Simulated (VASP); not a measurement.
# LiNbO3 (R3c) in VASP: a series of runs, part 2 of 3

VASP 6.6.1.

## (3) Single point, PBE (9.91 Å³/atom)

This run uses another cell than the first one, of 9.91 Å³/atom.

INCAR

```
PREC = Accurate
ENCUT = 520
EDIFF = 1E-6
ISMEAR = 0
SIGMA = 0.02
LREAL = F
LASPH = T
NELM = 60
ALGO = Normal
ISIF = 2
LWAVE = F
LCHARG = T
GGA = PE
LELF = T
LVHAR = T
NBANDS = 45
```

KPOINTS

```
regular mesh
0
Gamma
  6 6 6
```

POSCAR

```
LiNbO3
1.0
    2.5095200013      1.4488720483      4.5447160772
   -2.5095200013      1.4488720483      4.5447160772
    0.0000000000     -2.8977440965      4.5447160772
Li Nb O
2 2 6
Direct
    0.2838428747      0.2838428747      0.2838428747
    0.7838428747      0.7838428747      0.7838428747
   -0.0003197539     -0.0003197539     -0.0003197539
    0.4996802461      0.4996802461      0.4996802461
    0.0966444378      0.3768602040      0.7147872375
    0.7147872375      0.0966444378      0.3768602040
    0.3768602040      0.7147872375      0.0966444378
    0.2147872375      0.8768602040      0.5966444378
    0.8768602040      0.5966444378      0.2147872375
    0.5966444378      0.2147872375      0.8768602040
```

Potentials or basis: VASP PAW PBE potentials, release 64 (Li_sv, Nb_sv, O).

Launch:

```
> cat potpaw_PBE.64/Li_sv/POTCAR potpaw_PBE.64/Nb_sv/POTCAR potpaw_PBE.64/O/POTCAR > POTCAR
> mpirun -np 1 vasp_std > vasp.out
```

OUTCAR:

```text
PREC = Accurate
   ENCUT = 520
   EDIFF = 1E-6
   ISMEAR = 0
   LREAL = F
   LASPH = T
   NELM = 60
   ISIF = 2
   GGA = PE

 ion  position               nearest neighbor table
   1  0.284  0.284  0.284-  10 1.95   8 1.95   9 1.95   5 2.18   7 2.18   6 2.18
   2  0.784  0.784  0.784-   6 1.95   7 1.95   5 1.95   9 2.18   8 2.18  10 2.18
   3  1.000  1.000  1.000-   6 1.88   5 1.88   7 1.88   8 2.10   9 2.10  10 2.10
   4  0.500  0.500  0.500-  10 1.88   9 1.88   8 1.88   7 2.10   5 2.10   6 2.10
   5  0.097  0.377  0.715-   3 1.88   2 1.95   4 2.10   1 2.18
   6  0.715  0.097  0.377-   3 1.88   2 1.95   4 2.10   1 2.18
   7  0.377  0.715  0.097-   3 1.88   2 1.95   4 2.10   1 2.18
   8  0.215  0.877  0.597-   4 1.88   1 1.95   3 2.10   2 2.18
   9  0.877  0.597  0.215-   4 1.88   1 1.95   3 2.10   2 2.18
  10  0.597  0.215  0.877-   4 1.88   1 1.95   3 2.10   2 2.18

  LATTYP: Found a trigonal (rhomboedric) cell.
 ALAT       =     5.3899318244
 COS(alpha) =     0.5664444255

  Lattice vectors:

 A1 = (   2.5095200013,   1.4488720483,   4.5447160772)
 A2 = (  -2.5095200013,   1.4488720483,   4.5447160772)
 A3 = (   0.0000000000,  -2.8977440965,   4.5447160772)

Analysis of symmetry for initial positions (statically):
=====================================================================
 Subroutine PRICEL returns:
 Original cell was already a primitive cell.

 Routine SETGRP: Setting up the symmetry group for a
 trigonal (rhombohedral) supercell.

 Subroutine GETGRP returns: Found  6 space group operations
 (whereof  3 operations were pure point group operations)
 out of a pool of 12 trial point group operations.

The static configuration has the point symmetry C_3 .
 The point group associated with its full space group is C_3v.

Analysis of symmetry for dynamics (positions and initial velocities):
=====================================================================
 Subroutine PRICEL returns:
[... 153 lines left out ...]
   AEXX    =    0.0000 exact exchange contribution
   IVDW    =     0    specifies the selected vdW correction
   LEPSILON=     F    determine dielectric tensor
   LRPA    =     F    only Hartree local field effects (RPA)
 non-spin polarized calculation
 Gauss-broadening in eV      SIGMA  =   0.02
  energy-cutoff  :      520.00
  volume of cell :       99.15
 maximum number of plane-waves:      2696
   NGX = 21   NGY = 21   NGZ = 21

 number of electron      67.9999986 magnetization

 Free energy of the ion-electron system (eV)
  ---------------------------------------------------
  ext. energy  EPLUGINS =         0.00000000
  ---------------------------------------------------
  free energy    TOTEN  =       -79.69258908 eV

  energy without entropy =      -79.69258908  energy(sigma->0) =      -79.69258908

 E-fermi :   4.2765     XC(G=0): -11.1982

 val. band max:        4.1811634634   @ k =   0.1667   0.1667   0.1667
 cond. band min:       7.8122481590   @ k =  -0.3333   0.3333   0.0000
 fundamental gap:      3.6310846956
 Fermi energy:         4.2765451715

 k-point     1 :       0.0000    0.0000    0.0000
  band No.  band energies     occupation
      1     -49.9250      2.00000
      2     -49.9043      2.00000
      3     -37.9684      2.00000
      4     -37.9642      2.00000
      5     -26.2687      2.00000
      6     -26.2687      2.00000
[... 1141 lines left out ...]
     44      13.9944      0.00000
     45      15.2341      0.00000

 [... further k-points ...]

------------------------ aborting loop because EDIFF is reached ----------------------------------------

  FORCE on cell =-STRESS in cart. coord.  units (eV):
  Direction    XX          YY          ZZ          XY          YZ          ZX
  --------------------------------------------------------------------------------------
  -------------------------------------------------------------------------------------
  Total        7.4609543      7.4609543      7.4502424      0.0000000      0.0000000      0.0000000
  in kB      120.5663910    120.5663910    120.3932904      0.0000000      0.0000000      0.0000000
  external PRESSURE =     120.5086908 kB  Pullay stress =       0.0000000 kB

 VOLUME and BASIS-vectors are now :
 -----------------------------------------------------------------------------
  energy-cutoff  :      520.00
  volume of cell :       99.15
      direct lattice vectors                 reciprocal lattice vectors
     2.509520001  1.448872048  4.544716077     0.199241289  0.115032012  0.073345249
    -2.509520001  1.448872048  4.544716077    -0.199241289  0.115032012  0.073345249
     0.000000000 -2.897744096  4.544716077     0.000000000 -0.230064024  0.073345249

 POSITION                                       TOTAL-FORCE (eV/Angst)
 -----------------------------------------------------------------------------------
      0.00000      0.00000      3.86996        -0.000000      0.000000      0.013273
      0.00000      0.00000     10.68703        -0.000000      0.000000      0.013273
      0.00000      0.00000     13.62979        -0.000000     -0.000000     -0.033470
      0.00000      0.00000      6.81271        -0.000000     -0.000000     -0.033470
     -0.70321     -1.38522      5.40045         0.018188      0.002876      0.006732
      1.55124      0.08362      5.40045        -0.011585      0.014314      0.006732
     -0.84803      1.30161      5.40045        -0.006603     -0.017190      0.006732
     -1.66149     -0.14727      7.67281         0.006603     -0.017190      0.006732
      0.70321      1.51252      7.67281        -0.018188      0.002876      0.006732
      0.95828     -1.36526      7.67281         0.011585      0.014314      0.006732
 -----------------------------------------------------------------------------------
    total drift:                                0.000000      0.000001     -0.000427

  FREE ENERGIE OF THE ION-ELECTRON SYSTEM (eV)
  ---------------------------------------------------
  free  energy   TOTEN  =       -79.6925890761 eV

  energy  without entropy=      -79.6925890761  energy(sigma->0) =      -79.69258908
```

OSZICAR:

```text
N       E                     dE             d eps       ncg     rms          rms(c)
DAV:   1     0.732223858617E+03    0.73222E+03   -0.37100E+04  2880   0.161E+03
DAV:   2    -0.311592897539E+02   -0.76338E+03   -0.73624E+03  3595   0.551E+02
DAV:   3    -0.923995784697E+02   -0.61240E+02   -0.60685E+02  4320   0.144E+02
DAV:   4    -0.978527721922E+02   -0.54532E+01   -0.54396E+01  5024   0.381E+01
DAV:   5    -0.980965451431E+02   -0.24377E+00   -0.24370E+00  4392   0.632E+00    0.278E+01
DAV:   6    -0.796209898682E+02    0.18476E+02   -0.74248E+01  4144   0.542E+01    0.890E+00
DAV:   7    -0.796763270403E+02   -0.55337E-01   -0.73726E+00  4488   0.152E+01    0.561E+00
DAV:   8    -0.796889478633E+02   -0.12621E-01   -0.84263E-01  4656   0.617E+00    0.161E+00
DAV:   9    -0.796873212754E+02    0.16266E-02   -0.10481E-01  4094   0.254E+00    0.958E-01
DAV:  10    -0.796925458394E+02   -0.52246E-02   -0.30669E-02  3776   0.124E+00    0.123E-01
DAV:  11    -0.796925003270E+02    0.45512E-04   -0.22454E-03  4284   0.283E-01    0.447E-02
DAV:  12    -0.796925844581E+02   -0.84131E-04   -0.22307E-04  4368   0.105E-01    0.155E-02
DAV:  13    -0.796925904346E+02   -0.59765E-05   -0.48238E-05  4602   0.422E-02    0.157E-02
DAV:  14    -0.796925901649E+02    0.26966E-06   -0.14184E-05  4056   0.286E-02    0.601E-03
DAV:  15    -0.796925890597E+02    0.11053E-05   -0.14540E-06  2432   0.134E-02    0.255E-03
DAV:  16    -0.796925890761E+02   -0.16397E-07   -0.31827E-07  1915   0.520E-03
   1 F= -.79692589E+02 E0= -.79692589E+02  d E =-.276945E-13
```

stdout:

```text
POSCAR found type information on POSCAR LiNbO
 POSCAR found :  3 types and      10 ions
 scaLAPACK will be used
 LDA part: xc-table for (Slater+PW92), standard interpolation
 POSCAR, INCAR and KPOINTS ok, starting setup
 FFT: planning ... GRIDC
 FFT: planning ... GRID_SOFT
 FFT: planning ... GRID
 WAVECAR not read
 entering main loop
```

It took 2.7 min on 1 thread of Intel Xeon Platinum 8375C at 2.90GHz (Ice Lake), shared host; peak memory 0.3 GiB.

What came out:

| Quantity | Value |
| --- | --- |
| Free energy | -79.6926 eV |
| Largest force | 0.033 eV/Å |
| Band gap on the k mesh | 3.63 eV (least direct gap 3.71 eV) |

Forces on the atoms (eV/Å):
```
Li   0.000  0.000  0.013
Li   0.000  0.000  0.013
Nb   0.000  0.000 -0.033
Nb   0.000  0.000 -0.033
O    0.018  0.003  0.007
O   -0.012  0.014  0.007
O   -0.007 -0.017  0.007
O    0.007 -0.017  0.007
O   -0.018  0.003  0.007
O    0.012  0.014  0.007
```

Caveat: the cutoff is under 1.25 times the usual one of these potentials, so pressure, stress and relaxed cells hold a basis-set (Pulay) error. A k mesh can miss the band edges.

(Part 2 of 3 ends here.)
